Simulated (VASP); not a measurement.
# Cd4O3 (Pm-3m) in VASP: notebook

The runs below take Cd4O3 through single point, with PBE.

All numbers are computed with VASP 6.6.1; they aren't measurements. Logs are shortened: lines on timing, memory, paths and dates and some standing lists are left out, and cuts for length are marked.

## 1. The cell of the first run

The structure is cubic, space group Pm-3m (No. 221). Conventional cell: a = 4.782 Å, b = 4.782 Å, c = 4.782 Å, α = 90.00°, β = 90.00°, γ = 90.00°. Cd (site symmetry m-3m) has 6 O at 2.39 Å within 3.2 Å. Cd (site symmetry 4/mmm) has 4 O at 2.39 Å within 3.2 Å. O (site symmetry 4/mmm) has 6 Cd at 2.39 Å within 3.2 Å.

## 2. Single point, PBE (atoms taken out)

Contents of INCAR:

```
PREC = Accurate
ENCUT = 600
EDIFF = 1E-6
ISMEAR = 0
SIGMA = 0.2
LREAL = F
LASPH = T
NELM = 120
ALGO = Normal
ISIF = 2
LWAVE = F
LCHARG = T
GGA = PE
LELF = T
LVHAR = T
NBANDS = 42
GGA_COMPAT = F
```

Contents of KPOINTS:

```
regular mesh
0
Gamma
  4 4 4
```

Contents of POSCAR:

```
Cd4O3
1.0
    4.7818074006      0.0000000000      0.0000000000
    0.0000000000      4.7818074006      0.0000000000
    0.0000000000      0.0000000000      4.7818074006
Cd O
4 3
Direct
    0.0000000000      0.0000000000      0.0000000000
    0.5000000000      0.0000000000      0.5000000000
    0.5000000000      0.5000000000      0.0000000000
    0.0000000000      0.5000000000      0.5000000000
    0.5000000000      0.0000000000      0.0000000000
    0.0000000000      0.5000000000      0.0000000000
    0.0000000000      0.0000000000      0.5000000000
```

Potentials or basis: VASP PAW PBE potentials, release 64 (Cd, O).

Started as:

```bash
$ cat potpaw_PBE.64/Cd/POTCAR potpaw_PBE.64/O/POTCAR > POTCAR
$ mpirun -np 1 vasp_std > vasp.out
```

OUTCAR:

```text
PREC = Accurate
   ENCUT = 600
   EDIFF = 1E-6
   ISMEAR = 0
   LREAL = F
   LASPH = T
   NELM = 120
   ISIF = 2
   GGA = PE

 ion  position               nearest neighbor table
   1  0.000  0.000  0.000-   5 2.39   6 2.39   7 2.39   7 2.39   6 2.39   5 2.39   2 3.38   4 3.38
                             2 3.38   3 3.38   4 3.38   3 3.38   4 3.38   2 3.38   3 3.38   4 3.38
   2  0.500  0.000  0.500-   5 2.39   7 2.39   5 2.39   7 2.39   3 3.38   1 3.38   3 3.38   4 3.38
                             3 3.38   4 3.38   3 3.38   1 3.38   4 3.38   1 3.38   1 3.38   4 3.38
   3  0.500  0.500  0.000-   5 2.39   6 2.39   5 2.39   6 2.39   2 3.38   2 3.38   4 3.38   1 3.38
                             2 3.38   4 3.38   2 3.38   1 3.38   4 3.38   1 3.38   4 3.38   1 3.38
   4  0.000  0.500  0.500-   6 2.39   7 2.39   6 2.39   7 2.39   2 3.38   1 3.38   3 3.38   3 3.38
                             1 3.38   2 3.38   1 3.38   1 3.38   2 3.38   3 3.38   3 3.38   2 3.38
   5  0.500  0.000  0.000-   1 2.39   2 2.39   3 2.39   2 2.39   3 2.39   1 2.39
   6  0.000  0.500  0.000-   1 2.39   3 2.39   4 2.39   4 2.39   1 2.39   3 2.39
   7  0.000  0.000  0.500-   1 2.39   2 2.39   4 2.39   1 2.39   4 2.39   2 2.39

  LATTYP: Found a simple cubic cell.
 ALAT       =     4.7818074006

  Lattice vectors:

 A1 = (   4.7818074006,   0.0000000000,   0.0000000000)
 A2 = (   0.0000000000,   4.7818074006,   0.0000000000)
 A3 = (   0.0000000000,   0.0000000000,   4.7818074006)

Analysis of symmetry for initial positions (statically):
=====================================================================
 Subroutine PRICEL returns:
 Original cell was already a primitive cell.

 Routine SETGRP: Setting up the symmetry group for a
 simple cubic supercell.

 Subroutine GETGRP returns: Found 48 space group operations
 (whereof 48 operations were pure point group operations)
 out of a pool of 48 trial point group operations.

The static configuration has the point symmetry O_h .

Analysis of symmetry for dynamics (positions and initial velocities):
=====================================================================
 Subroutine PRICEL returns:
 Original cell was already a primitive cell.

 Routine SETGRP: Setting up the symmetry group for a
 simple cubic supercell.

 Subroutine GETGRP returns: Found 48 space group operations
 (whereof 48 operations were pure point group operations)
 out of a pool of 48 trial point group operations.

The dynamic configuration has the point symmetry O_h .

 Subroutine INISYM returns: Found 48 space group operations
 (whereof 48 operations are pure point group operations),
 and found     1 'primitive' translations

----------------------------------------------------------------------------------------
[... 98 lines left out ...]
   PSTRESS=    0.0 pullay stress
   NELECT =      66.0000    total number of electrons
   NUPDOWN=      -1.0000    fix difference up-down
   EMIN   =  10.00;   EMAX   =-10.00  energy-range for DOS
   EFERMI =   0.00;   METHOD = LEGACY
   ISMEAR =     0;   SIGMA  =   0.20  broadening in eV -4-tet -1-fermi 0-gaus
   EFERMI_NEDOS =   21; number of points for ismear=-14 and -15
   IALGO  =     38    algorithm
   IMIX   =      4    mixing-type and parameters
     AMIX     =   0.40;   BMIX     =  1.00
     AMIX_MAG =   1.60;   BMIX_MAG =  1.00
  volume/ion in A,a.u.               =      15.62       105.41
  Fermi-wavevector in a.u.,A,eV,Ry     =   1.383558  2.614546 26.044721  1.914233
  Thomas-Fermi vector in A             =   2.508145
   LORBIT       =      0    0 simple, 1 ext, 2 COOP (PROOUT), +10 PAW based schemes
   GGA     = PE    functional components
   LHFCALC =     F    Hartree Fock is set to
   AEXX    =    0.0000 exact exchange contribution
   IVDW    =     0    specifies the selected vdW correction
   LEPSILON=     F    determine dielectric tensor
   LRPA    =     F    only Hartree local field effects (RPA)
 non-spin polarized calculation
 Gauss-broadening in eV      SIGMA  =   0.20
  energy-cutoff  :      600.00
  volume of cell :      109.34
 maximum number of plane-waves:      3743
 NGX is ok and might be reduce to    40

 number of electron      66.0000000 magnetization

 Free energy of the ion-electron system (eV)
  ---------------------------------------------------
  ext. energy  EPLUGINS =         0.00000000
  ---------------------------------------------------
  free energy    TOTEN  =       -22.79767228 eV

  energy without entropy =      -22.74435218  energy(sigma->0) =      -22.77101223

 E-fermi :   2.9564     XC(G=0): -11.0410

 val. band max:        2.9509645237   @ k =   0.5000   0.2500   0.0000
 cond. band min:       2.9591882139   @ k =   0.5000   0.2500   0.0000
 fundamental gap:      0.0082236903
 Fermi energy:         2.9563752261

 k-point     1 :       0.0000    0.0000    0.0000
  band No.  band energies     occupation
      1     -15.7286      2.00000
      2     -15.2882      2.00000
      3     -15.2882      2.00000
      4      -6.0700      2.00000
      5      -6.0700      2.00000
      6      -6.0700      2.00000
[... 439 lines left out ...]
     41      12.7735      0.00000
     42      12.7736      0.00000

------------------------ aborting loop because EDIFF is reached ----------------------------------------

  FORCE on cell =-STRESS in cart. coord.  units (eV):
  Direction    XX          YY          ZZ          XY          YZ          ZX
  --------------------------------------------------------------------------------------
  -------------------------------------------------------------------------------------
  Total        0.2616159      0.2616159      0.2616159     -0.0000000     -0.0000000      0.0000000
  in kB        3.8335269      3.8335269      3.8335269     -0.0000000     -0.0000000      0.0000000
  external PRESSURE =       3.8335269 kB  Pullay stress =       0.0000000 kB

 VOLUME and BASIS-vectors are now :
 -----------------------------------------------------------------------------
  energy-cutoff  :      600.00
  volume of cell :      109.34
      direct lattice vectors                 reciprocal lattice vectors
     4.781807401  0.000000000  0.000000000     0.209125947  0.000000000  0.000000000
     0.000000000  4.781807401  0.000000000     0.000000000  0.209125947  0.000000000
     0.000000000  0.000000000  4.781807401     0.000000000  0.000000000  0.209125947

 POSITION                                       TOTAL-FORCE (eV/Angst)
 -----------------------------------------------------------------------------------
      0.00000      0.00000      0.00000         0.000000      0.000000      0.000000
      2.39090      0.00000      2.39090         0.000000      0.000000      0.000000
      2.39090      2.39090      0.00000         0.000000      0.000000      0.000000
      0.00000      2.39090      2.39090         0.000000      0.000000      0.000000
      2.39090      0.00000      0.00000         0.000000      0.000000      0.000000
      0.00000      2.39090      0.00000         0.000000      0.000000      0.000000
      0.00000      0.00000      2.39090         0.000000      0.000000      0.000000
 -----------------------------------------------------------------------------------
    total drift:                               -0.000000      0.000000     -0.000000

  FREE ENERGIE OF THE ION-ELECTRON SYSTEM (eV)
  ---------------------------------------------------
  free  energy   TOTEN  =       -22.7976722779 eV

  energy  without entropy=      -22.7443521774  energy(sigma->0) =      -22.77101223
```

Run time: 48 s. Hardware: 1 thread of Intel Xeon 8481C, shared host; peak memory 0.26 GiB.

What came out:

```
Free energy            : -22.7977 eV
Pressure               : 0.4 GPa
Band gap on the k mesh : zero (bands 33 and 34 overlap by 0.04 eV)
```

Caveat: the cell differs from its parent crystal (atoms taken out); semilocal functionals underestimate gaps, and a narrow one can read as zero.

## 3. Single point, PBE

This run uses another cell than the first one, of 15.55 Å³/atom.

Contents of INCAR:

```
ALGO = Normal ; EDIFF = 1E-6
ENCUT = 600 ; GGA = PE
GGA_COMPAT = False ; ISIF = 2
ISMEAR = 0 ; LASPH = True
LCHARG = True ; LELF = True
LREAL = False ; LVHAR = True
LWAVE = False ; NBANDS = 42
NELM = 120 ; PREC = Accurate
SIGMA = 0.2
```

Contents of KPOINTS:

```
k-points
0
Gamma
  4 4 4
```

Contents of POSCAR:

```
Cd4O3
1.0
    4.7744974511      0.0000000000      0.0000000000
    0.0000000000      4.7744974511      0.0000000000
    0.0000000000      0.0000000000      4.7744974511
Cd O
4 3
Direct
    0.5000000000      0.5000000000      0.5000000000
    0.5000000000      0.0000000000      0.0000000000
    0.0000000000      0.5000000000      0.0000000000
    0.0000000000      0.0000000000      0.5000000000
    0.5000000000      0.5000000000      0.0000000000
    0.0000000000      0.5000000000      0.5000000000
    0.5000000000      0.0000000000      0.5000000000
```

Potentials or basis: VASP PAW PBE potentials, release 64 (Cd, O).

Started as:

```bash
$ cat potpaw_PBE.64/Cd/POTCAR potpaw_PBE.64/O/POTCAR > POTCAR
$ mpirun -np 1 vasp_std > vasp.out
```

OUTCAR:

```text
EDIFF = 1E-6
   ENCUT = 600
   GGA = PE
   ISIF = 2
   ISMEAR = 0
   LASPH = True
   LREAL = False
   NELM = 120
   PREC = Accurate

 ion  position               nearest neighbor table
   1  0.500  0.500  0.500-   5 2.39   6 2.39   7 2.39   5 2.39   7 2.39   6 2.39   2 3.38   3 3.38
                             2 3.38   2 3.38   4 3.38   3 3.38   2 3.38   3 3.38   4 3.38   4 3.38
   2  0.500  0.000  0.000-   5 2.39   7 2.39   7 2.39   5 2.39   3 3.38   1 3.38   4 3.38   4 3.38
                             1 3.38   3 3.38   1 3.38   1 3.38   3 3.38   4 3.38   4 3.38   3 3.38
   3  0.000  0.500  0.000-   5 2.39   6 2.39   6 2.39   5 2.39   2 3.38   1 3.38   4 3.38   4 3.38
                             2 3.38   4 3.38   4 3.38   1 3.38   2 3.38   1 3.38   1 3.38   2 3.38
   4  0.000  0.000  0.500-   6 2.39   7 2.39   6 2.39   7 2.39   2 3.38   2 3.38   3 3.38   1 3.38
                             3 3.38   3 3.38   3 3.38   1 3.38   2 3.38   1 3.38   2 3.38   1 3.38
   5  0.500  0.500  0.000-   1 2.39   2 2.39   3 2.39   1 2.39   2 2.39   3 2.39
   6  0.000  0.500  0.500-   1 2.39   3 2.39   4 2.39   3 2.39   4 2.39   1 2.39
   7  0.500  0.000  0.500-   1 2.39   2 2.39   4 2.39   2 2.39   1 2.39   4 2.39

  LATTYP: Found a simple cubic cell.
 ALAT       =     4.7744974511

  Lattice vectors:

 A1 = (   4.7744974511,   0.0000000000,   0.0000000000)
 A2 = (   0.0000000000,   4.7744974511,   0.0000000000)
 A3 = (   0.0000000000,   0.0000000000,   4.7744974511)

Analysis of symmetry for initial positions (statically):
=====================================================================
 Subroutine PRICEL returns:
 Original cell was already a primitive cell.

 Routine SETGRP: Setting up the symmetry group for a
 simple cubic supercell.

 Subroutine GETGRP returns: Found 48 space group operations
 (whereof 48 operations were pure point group operations)
 out of a pool of 48 trial point group operations.

The static configuration has the point symmetry O_h .

Analysis of symmetry for dynamics (positions and initial velocities):
=====================================================================
 Subroutine PRICEL returns:
 Original cell was already a primitive cell.

 Routine SETGRP: Setting up the symmetry group for a
 simple cubic supercell.

 Subroutine GETGRP returns: Found 48 space group operations
 (whereof 48 operations were pure point group operations)
 out of a pool of 48 trial point group operations.

The dynamic configuration has the point symmetry O_h .

 Subroutine INISYM returns: Found 48 space group operations
 (whereof 48 operations are pure point group operations),
 and found     1 'primitive' translations

----------------------------------------------------------------------------------------

                                     Primitive cell

  volume of cell :     108.8386

  direct lattice vectors                    reciprocal lattice vectors
     4.774497451  0.000000000  0.000000000     0.209446127  0.000000000  0.000000000
     0.000000000  4.774497451  0.000000000     0.000000000  0.209446127  0.000000000
     0.000000000  0.000000000  4.774497451     0.000000000  0.000000000  0.209446127

  length of vectors
[... 51 lines left out ...]
  0.500000  0.000000  0.000000      3.000000
  0.250000  0.250000  0.000000     12.000000
  0.500000  0.250000  0.000000     12.000000
  0.500000  0.500000  0.000000      3.000000
  0.250000  0.250000  0.250000      8.000000
  0.500000  0.250000  0.250000     12.000000
  0.500000  0.500000  0.250000      6.000000
  0.500000  0.500000  0.500000      1.000000
   k-points           NKPTS =     10   k-points in BZ     NKDIM =     10   number of bands    NBANDS=     42
   number of dos      NEDOS =    301   number of ions     NIONS =      7
   total plane-waves  NPLWV =  64000
   dimension x,y,z NGX =    40 NGY =   40 NGZ =   40
   dimension x,y,z NGXF=    80 NGYF=   80 NGZF=   80
   ions per type =               4   3
   NGX,Y,Z   is equivalent  to a cutoff of  13.93, 13.93, 13.93 a.u.
   NGXF,Y,Z  is equivalent  to a cutoff of  27.86, 27.86, 27.86 a.u.
 SYSTEM =  unknown system
   PREC   = accura    normal or accurate (medium, high low for compatibility)
   ISTART =      0    job   : 0-new  1-cont  2-samecut
   ICHARG =      2    charge: 1-file 2-atom 10-const
   ISPIN  =      1    spin polarized calculation?
   LNONCOLLINEAR =      F non collinear calculations
   LSORBIT =      F    spin-orbit coupling
   LASPH  =      T    aspherical Exc in radial PAW
   ENCUT  =  600.0 eV  44.10 Ry    6.64 a.u.   9.54  9.54  9.54*2*pi/ulx,y,z
   NELM   =    120;   NELMIN=  2; NELMDL= -5     # of ELM steps
   EDIFF  = 0.1E-05   stopping-criterion for ELM
   LREAL  =      F    real-space projection
   EDIFFG = 0.1E-04   stopping-criterion for IOM
   NSW    =      0    number of steps for IOM
   IBRION =     -1    ionic relax: 0-MD 1-quasi-New 2-CG
   NFREE  =      0    steps in history (QN), initial steepest desc. (CG)
   ISIF   =      2    stress and relaxation
   ISYM   =      2    0-nonsym 1-usesym 2-fastsym
   POTIM  = 0.5000    time-step for ionic-motion
   TEBEG  =    0.0;   TEEND  =   0.0 temperature during run
   PSTRESS=    0.0 pullay stress
   NELECT =      66.0000    total number of electrons
   NUPDOWN=      -1.0000    fix difference up-down
   EMIN   =  10.00;   EMAX   =-10.00  energy-range for DOS
   EFERMI =   0.00;   METHOD = LEGACY
   ISMEAR =     0;   SIGMA  =   0.20  broadening in eV -4-tet -1-fermi 0-gaus
   EFERMI_NEDOS =   21; number of points for ismear=-14 and -15
   IALGO  =     38    algorithm
   IMIX   =      4    mixing-type and parameters
     AMIX     =   0.40;   BMIX     =  1.00
     AMIX_MAG =   1.60;   BMIX_MAG =  1.00
  volume/ion in A,a.u.               =      15.55       104.93
  Fermi-wavevector in a.u.,A,eV,Ry     =   1.385676  2.618549 26.124533  1.920099
  Thomas-Fermi vector in A             =   2.510064
   LORBIT       =      0    0 simple, 1 ext, 2 COOP (PROOUT), +10 PAW based schemes
   GGA     = PE    functional components
   LHFCALC =     F    Hartree Fock is set to
   AEXX    =    0.0000 exact exchange contribution
   IVDW    =     0    specifies the selected vdW correction
   LEPSILON=     F    determine dielectric tensor
   LRPA    =     F    only Hartree local field effects (RPA)
 non-spin polarized calculation
 Gauss-broadening in eV      SIGMA  =   0.20
  energy-cutoff  :      600.00
  volume of cell :      108.84
 maximum number of plane-waves:      3695
 NGX is ok and might be reduce to    40

 number of electron      66.0000008 magnetization

 Free energy of the ion-electron system (eV)
  ---------------------------------------------------
  ext. energy  EPLUGINS =         0.00000000
  ---------------------------------------------------
  free energy    TOTEN  =       -22.79504468 eV

  energy without entropy =      -22.74179440  energy(sigma->0) =      -22.76841954

 E-fermi :   2.9978     XC(G=0): -11.0656

 val. band max:        2.9906869903   @ k =   0.5000   0.2500   0.0000
 cond. band min:       3.0037776971   @ k =   0.5000   0.2500   0.0000
 fundamental gap:      0.0130907067
 Fermi energy:         2.9977651707

 k-point     1 :       0.0000    0.0000    0.0000
  band No.  band energies     occupation
      1     -15.7217      2.00000
      2     -15.2768      2.00000
      3     -15.2768      2.00000
      4      -6.0441      2.00000
      5      -6.0441      2.00000
      6      -6.0441      2.00000
[... 439 lines left out ...]
     41      12.8349      0.00000
     42      12.8350      0.00000

------------------------ aborting loop because EDIFF is reached ----------------------------------------

  FORCE on cell =-STRESS in cart. coord.  units (eV):
  Direction    XX          YY          ZZ          XY          YZ          ZX
  --------------------------------------------------------------------------------------
  -------------------------------------------------------------------------------------
  Total        0.5753656      0.5753656      0.5753656      0.0000000     -0.0000000      0.0000000
  in kB        8.4697672      8.4697672      8.4697672      0.0000000     -0.0000000      0.0000000
  external PRESSURE =       8.4697672 kB  Pullay stress =       0.0000000 kB

 VOLUME and BASIS-vectors are now :
 -----------------------------------------------------------------------------
  energy-cutoff  :      600.00
  volume of cell :      108.84
      direct lattice vectors                 reciprocal lattice vectors
     4.774497451  0.000000000  0.000000000     0.209446127  0.000000000  0.000000000
     0.000000000  4.774497451  0.000000000     0.000000000  0.209446127  0.000000000
     0.000000000  0.000000000  4.774497451     0.000000000  0.000000000  0.209446127

 POSITION                                       TOTAL-FORCE (eV/Angst)
 -----------------------------------------------------------------------------------
      2.38725      2.38725      2.38725         0.000000      0.000000      0.000000
      2.38725      0.00000      0.00000         0.000000      0.000000      0.000000
      0.00000      2.38725      0.00000         0.000000      0.000000      0.000000
      0.00000      0.00000      2.38725         0.000000      0.000000      0.000000
      2.38725      2.38725      0.00000         0.000000      0.000000      0.000000
      0.00000      2.38725      2.38725         0.000000      0.000000      0.000000
      2.38725      0.00000      2.38725         0.000000      0.000000      0.000000
 -----------------------------------------------------------------------------------
    total drift:                                0.000000      0.000000     -0.000000

  FREE ENERGIE OF THE ION-ELECTRON SYSTEM (eV)
  ---------------------------------------------------
  free  energy   TOTEN  =       -22.7950446772 eV

  energy  without entropy=      -22.7417943965  energy(sigma->0) =      -22.76841954
```

It took 37 s on 1 thread of Intel Xeon (Emerald Rapids), shared host; peak memory 0.25 GiB.

Results:

| Item | Value |
| --- | --- |
| Free energy | -22.7950 eV |
| Pressure | 0.8 GPa |
| Band gap on the k mesh | zero (bands 33 and 34 overlap by 0.03 eV) |

Levels at points of the mesh, in eV from the Fermi level:
| k point | band 30 | band 31 | band 32 | band 33 | band 34 | band 35 | band 36 | band 37 |
| --- | --- | --- | --- | --- | --- | --- | --- | --- |
| (0.00, 0.00, 0.00) | -3.92 | -3.30 | -3.30 | -3.30 | 1.16 | 1.85 | 1.85 | 3.74 |
| (0.50, 0.00, 0.00) | -3.65 | -3.28 | -3.28 | -0.98 | -0.02 | 3.14 | 3.69 | 3.69 |
| (0.50, 0.50, 0.00) | -3.75 | -1.97 | -1.89 | 0.02 | 1.30 | 1.30 | 3.20 | 3.70 |
| (0.50, 0.50, 0.50) | -1.88 | -1.88 | -1.79 | -1.79 | 2.59 | 2.59 | 2.59 | 3.11 |

Caveat: semilocal functionals underestimate gaps, and a narrow one can read as zero.
